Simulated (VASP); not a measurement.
Sb, 2 atoms in the cell. The cell holds a slab with vacuum, 2 atoms: a = 3.906 Å, b = 3.906 Å, c = 28.000 Å, α = 90.00°, β = 90.00°, γ = 120.00°.  This cell differs from its parent crystal: biaxial strain -0.040, then relaxed in part.

| Quantity | Value |
| --- | --- |
| Program | VASP 6.6.1 |
| Task | single point |
| Functional | PBE |
| Dispersion | D3(BJ) |
| Potentials or basis | VASP PAW PBE potentials, release 64 (Sb) |
| Cutoff | 520 eV |
| k mesh | 9 × 9 × 1 |
| Occupations | gaussian, width 0.02 eV |
| Spin | no spin polarisation |
| Dipole correction | yes |
| Further INCAR settings | ALGO = Normal; EDIFF = 1e-06; NBANDS = 12 |

Potentials or basis: VASP PAW PBE potentials, release 64 (Sb).

The run is started by

```console
$ cat potpaw_PBE.64/Sb/POTCAR > POTCAR
$ mpirun -np 1 vasp_std > vasp.out
```

Hardware: 1 thread of Intel(R) Xeon(R) Platinum 8375C CPU @ 2.90GHz (Ice Lake), on a shared host.

Problem. How long does it take, and how much memory?

Solution. Wall time 67 s on 1 thread of Intel(R) Xeon(R) Platinum 8375C CPU @ 2.90GHz (Ice Lake) (shared host), peak memory 0.45 GiB. Counts: scf iterations 20, k points 12.
